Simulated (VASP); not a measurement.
# Co (Im-3m) in VASP: notebook, part 2 of 2

VASP 6.6.1. The steps go on from the part before.

**3. Single point, LDA (9.04 Å³/atom)**

This run uses another cell than the first one, of 9.04 Å³/atom.

Contents of INCAR:

```
SYSTEM = Co
  PREC = Accurate
  ENCUT = 520
  EDIFF = 1E-6
  ISMEAR = -1
  SIGMA = 0.1
  LREAL = .False.
  LASPH = .True.
  NELM = 100
  ALGO = Normal
  ISIF = 2
  LWAVE = .False.
  LCHARG = .False.
  NBANDS = 10
```

Contents of KPOINTS:

```
Automatic mesh
0
Gamma
  18 18 18
  0 0 0
```

Contents of POSCAR:

```
Co
1.0
   -1.3123545540      1.3123545540      1.3123545540
    1.3123545540     -1.3123545540      1.3123545540
    1.3123545540      1.3123545540     -1.3123545540
Co
1
Direct
    0.0000000000      0.0000000000      0.0000000000
```

Potentials or basis: VASP PAW LDA potentials, release 64 (Co).

The run is started by

```console
$ cat potpaw_LDA.64/Co/POTCAR > POTCAR
$ mpirun -np 1 vasp_std > vasp.out
```

OUTCAR:

```text
SYSTEM = Co
   PREC = Accurate
   ENCUT = 520
   EDIFF = 1E-6
   ISMEAR = -1
   LREAL = .False.
   LASPH = .True.
   NELM = 100
   ISIF = 2

 ion  position               nearest neighbor table
   1  0.000  0.000  0.000-

  LATTYP: Found a body centered cubic cell.
 ALAT       =     2.6247091080

  Lattice vectors:

 A1 = (  -1.3123545540,   1.3123545540,   1.3123545540)
 A2 = (   1.3123545540,  -1.3123545540,   1.3123545540)
 A3 = (   1.3123545540,   1.3123545540,  -1.3123545540)
[... 489 lines left out ...]
      9      35.3702      0.00000
     10      41.4479      0.00000

 [... further k-points ...]

------------------------ aborting loop because EDIFF is reached ----------------------------------------

  FORCE on cell =-STRESS in cart. coord.  units (eV):
  Direction    XX          YY          ZZ          XY          YZ          ZX
  --------------------------------------------------------------------------------------
  -------------------------------------------------------------------------------------
  Total        1.6030674      1.6030674      1.6030674     -0.0000000     -0.0000000      0.0000000
  in kB      284.0853389    284.0853389    284.0853389     -0.0000000     -0.0000000      0.0000000
  external PRESSURE =     284.0853389 kB  Pullay stress =       0.0000000 kB

 VOLUME and BASIS-vectors are now :
 -----------------------------------------------------------------------------
  energy-cutoff  :      520.00
  volume of cell :        9.04
      direct lattice vectors                 reciprocal lattice vectors
    -1.312354554  1.312354554  1.312354554     0.000000000  0.380994601  0.380994601
     1.312354554 -1.312354554  1.312354554     0.380994601  0.000000000  0.380994601
     1.312354554  1.312354554 -1.312354554     0.380994601  0.380994601  0.000000000

 POSITION                                       TOTAL-FORCE (eV/Angst)
 -----------------------------------------------------------------------------------
      0.00000      0.00000      0.00000         0.000000     -0.000000     -0.000000
 -----------------------------------------------------------------------------------
    total drift:                                0.000000     -0.000000      0.000000

  FREE ENERGIE OF THE ION-ELECTRON SYSTEM (eV)
  ---------------------------------------------------
  free  energy   TOTEN  =        -7.7839436787 eV

  energy  without entropy=       -7.6885798344  energy(sigma->0) =       -7.73626176
```

stdout:

```text
POSCAR found type information on POSCAR Co
 POSCAR found :  1 types and       1 ions
 scaLAPACK will be used
 LDA part: xc-table for (Slater(with rela. corr.)+CA(PZ))
 , standard interpolation
 POSCAR, INCAR and KPOINTS ok, starting setup
 FFT: planning ... GRIDC
 FFT: planning ... GRID_SOFT
 FFT: planning ... GRID
 WAVECAR not read
 entering main loop
```

Run time: 27 s. Hardware: 1 thread of AMD EPYC 7R13, shared host; peak memory 0.1 GiB.

Results:

* Free energy: -7.7839 eV
* Pressure: 28.4 GPa
* Band gap on the k mesh: zero (an odd number of electrons rules out a gap without spin polarisation)

Caveat: the cell stands under pressure; the run has no spin polarisation. Spin polarisation is off, so any magnetic state and its effect on volume and gap are missing.

**4. Single point, LDA (9.43 Å³/atom)**

This run uses another cell than the first one, of 9.43 Å³/atom.

Contents of INCAR:

```
PREC     = Accurate       # precision mode
ENCUT    = 520            # plane-wave cutoff, eV
EDIFF    = 1E-6           # SCF threshold, eV
ISMEAR   = -1             # smearing method
SIGMA    = 0.1            # smearing width, eV
LREAL    = False          # projectors in reciprocal space
LASPH    = True           # aspherical terms in the spheres
NELM     = 80             # most SCF steps
ALGO     = Normal         # electronic algorithm
ISIF     = 2              # what is computed and relaxed
LWAVE    = False          # write WAVECAR
LCHARG   = False          # write CHGCAR
NBANDS   = 10             # bands
```

Contents of KPOINTS:

```
regular mesh
0
Gamma
  18 18 18
```

Contents of POSCAR:

```
Co
1.0
   -1.3311050095      1.3311050095      1.3311050095
    1.3311050095     -1.3311050095      1.3311050095
    1.3311050095      1.3311050095     -1.3311050095
Co
1
Direct
    0.0000000000      0.0000000000      0.0000000000
```

The run is started by

```console
$ cat potpaw_LDA.64/Co/POTCAR > POTCAR
$ mpirun -np 1 vasp_std > vasp.out
```

Run time: 27 s. Hardware: 1 thread of AMD EPYC 7R13, shared host; peak memory 0.1 GiB.

It converged, with:

* Free energy: -7.8329 eV
* Pressure: 12.1 GPa
* Band gap on the k mesh: zero (an odd number of electrons rules out a gap without spin polarisation)

Levels at points of the mesh, in eV from the Fermi level:
| k point | band 3 | band 4 | band 5 | band 6 | band 7 | band 8 |
| --- | --- | --- | --- | --- | --- | --- |
| (0.00, 0.00, 0.00) | -2.18 | -2.18 | -0.33 | -0.33 | 27.20 | 27.20 |
| (0.50, 0.00, 0.00) | -0.37 | -0.08 | 0.38 | 1.06 | 8.79 | 20.15 |
| (0.50, 0.50, 0.50) | 0.73 | 0.73 | 0.73 | 11.06 | 11.06 | 11.06 |

Caveat: the cell stands under pressure; the run has no spin polarisation. Spin polarisation is off, so any magnetic state and its effect on volume and gap are missing.

**5. The runs side by side**

| cell | gap on the mesh (eV) | pressure (GPa) |
| --- | --- | --- |
| a = 2.240 Å, angles 109.5°, 1 atom | none | 49.0 |
| a = 2.273 Å, angles 109.5°, 1 atom | none | 28.4 |
| a = 2.306 Å, angles 109.5°, 1 atom | none | 12.1 |

Alike in all rows: task single point; level LDA; potentials or basis VASP PAW LDA potentials, release 64 (Co); no spin polarisation; k mesh 18 × 18 × 18; cutoff (eV) 520; smearing fermi-dirac 0.1 eV.

Caveats: the cell stands under pressure; the run has no spin polarisation.

Total energies depend on the potentials used, so only differences within one code and one set of settings carry meaning.
